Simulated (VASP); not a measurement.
# Hf (Im-3m) in VASP: further runs

The runs below take Hf through relaxation of cell and atoms, single point, with PBEsol+D3(BJ).

All numbers are computed with VASP 6.6.1; they aren't measurements. Logs are shortened: lines on timing, memory, paths and dates and some standing lists are left out, and cuts for length are marked.

**1. The cell of the first run**

The structure is cubic, space group Im-3m (No. 229). The conventional cell has a = 3.137 Å, b = 3.137 Å, c = 3.137 Å, α = 90.00°, β = 90.00°, γ = 90.00°. Hf (site symmetry m-3m) has 14 Hf at 2.72 to 3.14 Å within 3.6 Å.

This isn't the form of Hf at room conditions, which is hcp.

**2. Relaxation of cell and atoms, PBEsol+D3(BJ), target pressure 75 GPa, at which the enthalpy is minimised**

Contents of INCAR:

```
ALGO = Normal
EDIFF = 1E-7
EDIFFG = -0.004
ENCUT = 500
GGA = PS
GGA_COMPAT = False
IBRION = 2
ISIF = 3
ISMEAR = 0
IVDW = 12
LASPH = True
LCHARG = False
LREAL = False
LWAVE = False
NELM = 120
NELMIN = 4
NSW = 70
PREC = Accurate
PSTRESS = 750.0
SIGMA = 0.1
```

Contents of KPOINTS:

```
k-points
0
Gamma
  18 18 18
```

Contents of POSCAR:

```
Hf
1.0
   -1.5685564666      1.5685564666      1.5685564666
    1.5685564666     -1.5685564666      1.5685564666
    1.5685564666      1.5685564666     -1.5685564666
Hf
1
Direct
    0.0000000000      0.0000000000      0.0000000000
```

Potentials or basis: VASP PAW PBE potentials, release 64 (Hf_pv).

Started as:

```sh
$ cat potpaw_PBE.64/Hf_pv/POTCAR > POTCAR
$ mpirun -np 1 vasp_std > vasp.out
```

OUTCAR:

```text
EDIFF = 1E-7
   EDIFFG = -0.004
   ENCUT = 500
   GGA = PS
   IBRION = 2
   ISIF = 3
   ISMEAR = 0
   IVDW = 12
   LASPH = True
   LREAL = False
   NELM = 120
   NELMIN = 4
   NSW = 70
   PREC = Accurate
   PSTRESS = 750.0
 IVDW          = 12

 ion  position               nearest neighbor table
   1  0.000  0.000  0.000-

  LATTYP: Found a body centered cubic cell.
 ALAT       =     3.1371129332

  Lattice vectors:

 A1 = (  -1.5685564666,   1.5685564666,   1.5685564666)
 A2 = (   1.5685564666,  -1.5685564666,   1.5685564666)
 A3 = (   1.5685564666,   1.5685564666,  -1.5685564666)

Analysis of symmetry for initial positions (statically):
=====================================================================
 Subroutine PRICEL returns:
 Original cell was already a primitive cell.

 Routine SETGRP: Setting up the symmetry group for a
 body centered cubic supercell.

 Subroutine GETGRP returns: Found 48 space group operations
 (whereof 48 operations were pure point group operations)
 out of a pool of 48 trial point group operations.

The static configuration has the point symmetry O_h .

Analysis of symmetry for dynamics (positions and initial velocities):
=====================================================================
 Subroutine PRICEL returns:
 Original cell was already a primitive cell.

 Routine SETGRP: Setting up the symmetry group for a
 body centered cubic supercell.

 Subroutine GETGRP returns: Found 48 space group operations
 (whereof 48 operations were pure point group operations)
 out of a pool of 48 trial point group operations.

The dynamic configuration has the point symmetry O_h .

 Subroutine INISYM returns: Found 48 space group operations
 (whereof 48 operations are pure point group operations),
 and found     1 'primitive' translations

----------------------------------------------------------------------------------------

                                     Primitive cell

  volume of cell :      15.4369

  direct lattice vectors                    reciprocal lattice vectors
    -1.568556467  1.568556467  1.568556467     0.000000000  0.318764425  0.318764425
     1.568556467 -1.568556467  1.568556467     0.318764425  0.000000000  0.318764425
     1.568556467  1.568556467 -1.568556467     0.318764425  0.318764425  0.000000000

  length of vectors
     2.716819495  2.716819495  2.716819495     0.450800973  0.450800973  0.450800973

  position of ions in fractional coordinates (direct lattice)
     0.000000000  0.000000000  0.000000000

  ion indices of the primitive-cell ions
   primitive index   ion index
                 1           1

----------------------------------------------------------------------------------------

 KPOINTS: k-points

Automatic generation of k-mesh.
 Grid dimensions read from file:
 generate k-points for:   18   18   18

 Generating k-lattice:

  Cartesian coordinates                     Fractional coordinates (reciprocal lattice)
     0.000000000  0.017709135  0.017709135     0.055555556  0.000000000  0.000000000
     0.017709135  0.000000000  0.017709135     0.000000000  0.055555556  0.000000000
     0.017709135  0.017709135  0.000000000     0.000000000  0.000000000  0.055555556

  Length of vectors
     0.025044498  0.025044498  0.025044498

  Shift w.r.t. Gamma in fractional coordinates (k-lattice)
     0.000000000  0.000000000  0.000000000

 Subroutine IBZKPT returns following result:
 ===========================================

 Found    195 irreducible k-points:

 Following reciprocal coordinates:
            Coordinates               Weight
  0.000000  0.000000  0.000000      1.000000
  0.055556  0.000000  0.000000     12.000000
  0.111111  0.000000  0.000000     12.000000
  0.166667  0.000000  0.000000     12.000000
  0.222222  0.000000  0.000000     12.000000
  0.277778  0.000000  0.000000     12.000000
[... 16 lines left out ...]
  0.333333  0.111111  0.000000     48.000000
  0.388889  0.111111  0.000000     48.000000
 [... further k-points ...]
   k-points           NKPTS =    195   k-points in BZ     NKDIM =    195   number of bands    NBANDS=      9
   number of dos      NEDOS =    301   number of ions     NIONS =      1
   total plane-waves  NPLWV =   8000
   dimension x,y,z NGX =    20 NGY =   20 NGZ =   20
   dimension x,y,z NGXF=    40 NGYF=   40 NGZF=   40
   ions per type =               1
   NGX,Y,Z   is equivalent  to a cutoff of  12.24, 12.24, 12.24 a.u.
   NGXF,Y,Z  is equivalent  to a cutoff of  24.48, 24.48, 24.48 a.u.
 SYSTEM =  unknown system
   PREC   = accura    normal or accurate (medium, high low for compatibility)
   ISTART =      0    job   : 0-new  1-cont  2-samecut
   ICHARG =      2    charge: 1-file 2-atom 10-const
   ISPIN  =      1    spin polarized calculation?
   LNONCOLLINEAR =      F non collinear calculations
   LSORBIT =      F    spin-orbit coupling
   LASPH  =      T    aspherical Exc in radial PAW
   ENCUT  =  500.0 eV  36.75 Ry    6.06 a.u.   4.95  4.95  4.95*2*pi/ulx,y,z
   NELM   =    120;   NELMIN=  4; NELMDL= -5     # of ELM steps
   EDIFF  = 0.1E-06   stopping-criterion for ELM
   LREAL  =      F    real-space projection
   EDIFFG = -.4E-02   stopping-criterion for IOM
   NSW    =     70    number of steps for IOM
   IBRION =      2    ionic relax: 0-MD 1-quasi-New 2-CG
   NFREE  =      1    steps in history (QN), initial steepest desc. (CG)
   ISIF   =      3    stress and relaxation
   ISYM   =      2    0-nonsym 1-usesym 2-fastsym
   POTIM  = 0.5000    time-step for ionic-motion
   TEBEG  =    0.0;   TEEND  =   0.0 temperature during run
   PSTRESS=  750.0 pullay stress
   NELECT =      10.0000    total number of electrons
   NUPDOWN=      -1.0000    fix difference up-down
   EMIN   =  10.00;   EMAX   =-10.00  energy-range for DOS
   EFERMI =   0.00;   METHOD = LEGACY
   ISMEAR =     0;   SIGMA  =   0.10  broadening in eV -4-tet -1-fermi 0-gaus
   EFERMI_NEDOS =   21; number of points for ismear=-14 and -15
   IALGO  =     38    algorithm
   IMIX   =      4    mixing-type and parameters
     AMIX     =   0.40;   BMIX     =  1.00
     AMIX_MAG =   1.60;   BMIX_MAG =  1.00
  volume/ion in A,a.u.               =      15.44       104.17
  Fermi-wavevector in a.u.,A,eV,Ry     =   1.416516  2.676826 27.300311  2.006516
  Thomas-Fermi vector in A             =   2.537842
   LORBIT       =      0    0 simple, 1 ext, 2 COOP (PROOUT), +10 PAW based schemes
   GGA     = PS    functional components
   LHFCALC =     F    Hartree Fock is set to
   AEXX    =    0.0000 exact exchange contribution
   IVDW    =    12    specifies the selected vdW correction
   LEPSILON=     F    determine dielectric tensor
   LRPA    =     F    only Hartree local field effects (RPA)
 conjugate gradient relaxation of ions
 non-spin polarized calculation
 Gauss-broadening in eV      SIGMA  =   0.10
  energy-cutoff  :      500.00
  volume of cell :       15.44
 maximum number of plane-waves:       405
   NGX =  9   NGY =  9   NGZ =  9

--------------------------------------- Ionic step        1  -------------------------------------------

 number of electron      10.0000002 magnetization

 Free energy of the ion-electron system (eV)
  ---------------------------------------------------
  ext. energy  EPLUGINS =         0.00000000
  ---------------------------------------------------
  free energy    TOTEN  =        -9.52510126 eV

  energy without entropy =       -9.52130269  energy(sigma->0) =       -9.52320197

------------------------ aborting loop because EDIFF is reached ----------------------------------------

 Edisp (eV)   -0.74473

 E8    (eV) :    -0.5623

  FORCE on cell =-STRESS in cart. coord.  units (eV):
  Direction    XX          YY          ZZ          XY          YZ          ZX
  --------------------------------------------------------------------------------------
  -------------------------------------------------------------------------------------
  Total       4.79022     4.79022     4.79022     0.00000     0.00000     0.00000
  in kB     497.17109   497.17109   497.17109     0.00000     0.00000     0.00000
  external pressure =     -252.83 kB  Pullay stress =      750.00 kB
[... 22 lines left out ...]
  enthalpy is  TOTEN    =        -3.0436163255 eV   P V=        7.2262194258

--------------------------------------- Ionic step        2  -------------------------------------------

 number of electron       9.9999999 magnetization

 E-fermi :  10.8251     XC(G=0): -15.3035

 val. band max:       10.8184867569   @ k =   0.2778   0.2222   0.1667
 cond. band min:      10.8435852894   @ k =   0.1111   0.0556   0.0556
 fundamental gap:      0.0250985325
 Fermi energy:        10.8251372992

 k-point     1 :       0.0000    0.0000    0.0000
  band No.  band energies     occupation
      1     -15.9302      2.00000
      2     -15.9302      2.00000
      3     -15.9302      2.00000
      4       3.1965      2.00000
      5      12.2859      0.00000
      6      12.2859      0.00000
      7      12.2859      0.00000
      8      17.8199      0.00000
      9      17.8199      0.00000
[... 396 lines left out ...]
  enthalpy is  TOTEN    =        -3.1475691652 eV   P V=        6.6545905215

--------------------------------------- Ionic step        5  -------------------------------------------

 number of electron       9.9999997 magnetization

 Free energy of the ion-electron system (eV)
  ---------------------------------------------------
  ext. energy  EPLUGINS =         0.00000000
  ---------------------------------------------------
  free energy    TOTEN  =        -8.97926530 eV

  energy without entropy =       -8.97639539  energy(sigma->0) =       -8.97783034

 E-fermi :   7.9490     XC(G=0): -13.6557

 val. band max:        7.9255452979   @ k =   0.2222   0.1111   0.0556
 cond. band min:       8.0001309709   @ k =  -0.4444   0.4444   0.1667
 fundamental gap:      0.0745856729
 Fermi energy:         7.9490286906

 k-point     1 :       0.0000    0.0000    0.0000
  band No.  band energies     occupation
      1     -20.0380      2.00000
      2     -20.0380      2.00000
      3     -20.0380      2.00000
      4      -0.1207      2.00000
      5       9.6112      0.00000
      6       9.6112      0.00000
      7       9.6112      0.00000
      8      13.9307      0.00000
      9      13.9307      0.00000
[... 308 lines left out ...]
  FREE ENERGIE OF THE ION-ELECTRON SYSTEM (eV)
  ---------------------------------------------------
  free  energy   TOTEN  =        -9.7900652859 eV

  energy  without entropy=       -9.7871953754  energy(sigma->0) =       -9.78863033

  enthalpy is  TOTEN    =        -3.1476225994 eV   P V=        6.6424426865

 reached required accuracy - stopping structural energy minimisation
```

Run time: 61 s. Hardware: 1 thread of Intel Xeon 8481C, shared host; peak memory 0.17 GiB.

Results:

```
Free energy                                                : -9.7901 eV
Relaxed volume                                             : 14.19 Å³/atom
Relaxed cell                                               : a = 2.642 Å, b = 2.642 Å, c = 2.642 Å, α = 109.47°, β = 109.47°, γ = 109.47°
Space group after relaxing (to 0.1 Å)                      : Im-3m (No. 229)
Energy change on relaxing (the run minimises the enthalpy) : +479.8 meV/atom
Ionic steps                                                : 5
Pressure after relaxing                                    : 75.0 GPa
Band gap on the k mesh                                     : zero (bands 5 and 6 overlap by 2.92 eV)
Dispersion energy per atom                                 : -0.811 eV
```

Step by step:
| step | energy change (eV) | largest force (eV/Å) | pressure (GPa) | volume (Å³) |
| --- | --- | --- | --- | --- |
| 1 | 0.0000 | 0.0000 | 49.72 | 15.44 |
| 2 | 3.6069 | 0.0000 | 238.11 | 10.61 |
| 3 | 0.4224 | 0.0000 | 71.99 | 14.31 |
| 4 | 0.4677 | 0.0000 | 74.37 | 14.22 |
| 5 | 0.4798 | 0.0000 | 75.00 | 14.19 |

Final structure:
```cif
data_structure
_symmetry_space_group_name_H-M 'P 1'
_symmetry_Int_Tables_number 1
_cell_length_a 2.6416
_cell_length_b 2.6416
_cell_length_c 2.6416
_cell_angle_alpha 109.471
_cell_angle_beta 109.471
_cell_angle_gamma 109.471
_cell_volume 14.19
loop_
_atom_site_label
_atom_site_type_symbol
_atom_site_fract_x
_atom_site_fract_y
_atom_site_fract_z
_atom_site_occupancy
Hf1 Hf 0.00000 0.00000 0.00000 1
```

Caveat: the cell is relaxed towards a set pressure, so the run minimises the enthalpy, not the energy; the PAW data sets were made with another functional, which shifts forces and pressure a little; spin-orbit coupling is left out, which moves the levels of the heavy elements.

(Continued in part 2 of 2.)

The gap in the log of VASP goes by the Fermi energy; the results here count the filled bands.